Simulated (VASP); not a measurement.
# SnSe2 in VASP: single point with PBE

Aim: the single point of SnSe2 with PBE.

Everything below comes from runs of VASP 6.6.1. Logs are shortened: lines on timing, memory, paths and dates and some standing lists are left out, and cuts for length are marked.

## 1. The cell of the first run

The cell holds a sheet with vacuum, 3 atoms: a = 3.815 Å, b = 3.815 Å, c = 19.154 Å, α = 90.00°, β = 90.00°, γ = 120.00°.

## 2. Single point, PBE

File INCAR:

```
PREC = Accurate
ENCUT = 400
EDIFF = 1E-6
ISMEAR = 0
SIGMA = 0.03
LREAL = F
LASPH = T
NELM = 120
ALGO = Normal
ISIF = 2
LWAVE = F
LCHARG = F
LDIPOL = T
IDIPOL = 3
DIPOL = 0.5 0.5 0.500
GGA = PE
NBANDS = 20
GGA_COMPAT = F
NELMDL = -8
```

File KPOINTS:

```
Automatic mesh
0
Gamma
  12 12 1
```

File POSCAR:

```
SnSe2
1.0
    3.8151077944      0.0000000000      0.0000000000
   -1.9075538972      3.3039802681      0.0000000000
    0.0000000000      0.0000000000     19.1538737129
Se Sn
2 1
Direct
    0.3333333333      0.6666666667      0.4176700818
    0.6666666667      0.3333333333      0.5823299182
    0.0000000000      0.0000000000      0.5000000000
```

Potentials or basis: VASP PAW PBE potentials, release 64 (Se, Sn_d).

Launch:

```bash
cat potpaw_PBE.64/Se/POTCAR potpaw_PBE.64/Sn_d/POTCAR > POTCAR
mpirun -np 1 vasp_std > vasp.out
```

OUTCAR:

```text
PREC = Accurate
   ENCUT = 400
   EDIFF = 1E-6
   ISMEAR = 0
   LREAL = F
   LASPH = T
   NELM = 120
   ISIF = 2
   GGA = PE
   NELMDL = -8

 ion  position               nearest neighbor table
   1  0.333  0.667  0.418-   3 2.71   3 2.71   3 2.71
   2  0.667  0.333  0.582-   3 2.71   3 2.71   3 2.71
   3  0.000  0.000  0.500-   1 2.71   2 2.71   1 2.71   2 2.71   2 2.71   1 2.71

  LATTYP: Found a hexagonal cell.
 ALAT       =     3.8151077944
 C/A-ratio  =     5.0205327726

  Lattice vectors:

 A1 = (   3.8151077944,   0.0000000000,   0.0000000000)
 A2 = (  -1.9075538972,   3.3039802681,   0.0000000000)
 A3 = (   0.0000000000,   0.0000000000,  19.1538737129)

Analysis of symmetry for initial positions (statically):
=====================================================================
 Subroutine PRICEL returns:
 Original cell was already a primitive cell.

 Routine SETGRP: Setting up the symmetry group for a
 hexagonal supercell.

 Subroutine GETGRP returns: Found 12 space group operations
 (whereof 12 operations were pure point group operations)
 out of a pool of 24 trial point group operations.

The static configuration has the point symmetry D_3d.

Analysis of symmetry for dynamics (positions and initial velocities):
=====================================================================
 Subroutine PRICEL returns:
 Original cell was already a primitive cell.

 Routine SETGRP: Setting up the symmetry group for a
 hexagonal supercell.

 Subroutine GETGRP returns: Found 12 space group operations
 (whereof 12 operations were pure point group operations)
 out of a pool of 24 trial point group operations.

The dynamic configuration has the point symmetry D_3d.

 Subroutine INISYM returns: Found 12 space group operations
 (whereof 12 operations are pure point group operations),
 and found     1 'primitive' translations

----------------------------------------------------------------------------------------

                                     Primitive cell

  volume of cell :     241.4354

  direct lattice vectors                    reciprocal lattice vectors
     3.815107794  0.000000000  0.000000000     0.262115792  0.151332623  0.000000000
    -1.907553897  3.303980268  0.000000000     0.000000000  0.302665246  0.000000000
     0.000000000  0.000000000 19.153873713     0.000000000  0.000000000  0.052208760

[... 82 lines left out ...]
   NSW    =      0    number of steps for IOM
   IBRION =     -1    ionic relax: 0-MD 1-quasi-New 2-CG
   NFREE  =      0    steps in history (QN), initial steepest desc. (CG)
   ISIF   =      2    stress and relaxation
   ISYM   =      2    0-nonsym 1-usesym 2-fastsym
   POTIM  = 0.5000    time-step for ionic-motion
   TEBEG  =    0.0;   TEEND  =   0.0 temperature during run
   PSTRESS=    0.0 pullay stress
   NELECT =      26.0000    total number of electrons
   NUPDOWN=      -1.0000    fix difference up-down
   EMIN   =  10.00;   EMAX   =-10.00  energy-range for DOS
   EFERMI =   0.00;   METHOD = LEGACY
   ISMEAR =     0;   SIGMA  =   0.03  broadening in eV -4-tet -1-fermi 0-gaus
   EFERMI_NEDOS =   21; number of points for ismear=-14 and -15
   IALGO  =     38    algorithm
   IMIX   =      4    mixing-type and parameters
     AMIX     =   0.40;   BMIX     =  1.00
     AMIX_MAG =   1.60;   BMIX_MAG =  1.00
  volume/ion in A,a.u.               =      80.48       543.10
  Fermi-wavevector in a.u.,A,eV,Ry     =   0.778871  1.471853  8.253843  0.606640
  Thomas-Fermi vector in A             =   1.881857
   LORBIT       =      0    0 simple, 1 ext, 2 COOP (PROOUT), +10 PAW based schemes
   GGA     = PE    functional components
   LHFCALC =     F    Hartree Fock is set to
   AEXX    =    0.0000 exact exchange contribution
   IVDW    =     0    specifies the selected vdW correction
   LEPSILON=     F    determine dielectric tensor
   LRPA    =     F    only Hartree local field effects (RPA)
 non-spin polarized calculation
 Gauss-broadening in eV      SIGMA  =   0.03
  energy-cutoff  :      400.00
  volume of cell :      241.44
 maximum number of plane-waves:      4407
 NGX is ok and might be reduce to    28

 dipolmoment           0.000000      0.000000      0.000000 electrons x Angstroem

 number of electron      26.0000015 magnetization

 dipolmoment           0.000000      0.000000     -0.000000 electrons x Angstroem

 Free energy of the ion-electron system (eV)
  ---------------------------------------------------
  ext. energy  EPLUGINS =         0.00000000
  ---------------------------------------------------
  free energy    TOTEN  =       -11.83853195 eV

  energy without entropy =      -11.83853195  energy(sigma->0) =      -11.83853195

 E-fermi :  -2.5887     XC(G=0):  -3.5732

 val. band max:       -2.7891176147   @ k =   0.1667   0.0000   0.0000
 cond. band min:      -1.9490951912   @ k =   0.5000   0.0000   0.0000
 fundamental gap:      0.8400224235
 Fermi energy:        -2.5886836751

 k-point     1 :       0.0000    0.0000    0.0000
  band No.  band energies     occupation
      1     -23.9330      2.00000
      2     -23.9330      2.00000
      3     -23.8930      2.00000
      4     -23.8823      2.00000
      5     -23.8823      2.00000
      6     -16.3790      2.00000
[... 426 lines left out ...]
     19       5.9481      0.00000
     20       5.9482      0.00000

------------------------ aborting loop because EDIFF is reached ----------------------------------------

 vacuum level on the upper side and lower side of the slab       (xc-potential included)        -0.140        -0.140

  FORCE on cell =-STRESS in cart. coord.  units (eV):
  Direction    XX          YY          ZZ          XY          YZ          ZX
  --------------------------------------------------------------------------------------
  -------------------------------------------------------------------------------------
  Total        1.3023298      1.3023298      1.1029366      0.0000000      0.0000000      0.0000000
  in kB        8.6423266      8.6423266      7.3191431      0.0000000      0.0000000      0.0000000
  external PRESSURE =       8.2012654 kB  Pullay stress =       0.0000000 kB

 VOLUME and BASIS-vectors are now :
 -----------------------------------------------------------------------------
  energy-cutoff  :      400.00
  volume of cell :      241.44
      direct lattice vectors                 reciprocal lattice vectors
     3.815107794  0.000000000  0.000000000     0.262115792  0.151332623  0.000000000
    -1.907553897  3.303980268  0.000000000     0.000000000  0.302665246  0.000000000
     0.000000000  0.000000000 19.153873713     0.000000000  0.000000000  0.052208760

 POSITION                                       TOTAL-FORCE (eV/Angst)
 -----------------------------------------------------------------------------------
     -0.00000      2.20265      8.00000         0.000000      0.000000     -0.358385
      1.90755      1.10133     11.15387        -0.000000      0.000000      0.358385
      0.00000      0.00000      9.57694        -0.000000      0.000000      0.000000
 -----------------------------------------------------------------------------------
    total drift:                               -0.000000     -0.000000     -0.000000

  FREE ENERGIE OF THE ION-ELECTRON SYSTEM (eV)
  ---------------------------------------------------
  free  energy   TOTEN  =       -11.8385319457 eV

  energy  without entropy=      -11.8385319457  energy(sigma->0) =      -11.83853195

 vacuum level on the upper side and lower side of the slab         3.114         3.114
```

stdout:

```text
POSCAR found type information on POSCAR SeSn
 POSCAR found :  2 types and       3 ions
 scaLAPACK will be used
 LDA part: xc-table for (Slater+PW92), standard interpolation
 POSCAR, INCAR and KPOINTS ok, starting setup
 FFT: planning ... GRIDC
 FFT: planning ... GRID_SOFT
 FFT: planning ... GRID
 WAVECAR not read
 entering main loop
```

Wall time 2.3 min (1 thread of Intel Xeon 8481C, shared host); peak memory 0.31 GiB.

What came out:

```yaml
Free_energy: -11.8385 eV
Largest_force: 0.358 eV/Å
Band_gap_on_the_k_mesh: 0.84 eV (least direct gap 1.17 eV)
```

Forces on the atoms (eV/Å):
```
Se   0.000  0.000 -0.358
Se   0.000  0.000  0.358
Sn   0.000  0.000  0.000
```

Caveat: spin-orbit coupling is left out, which moves the levels of the heavy elements.
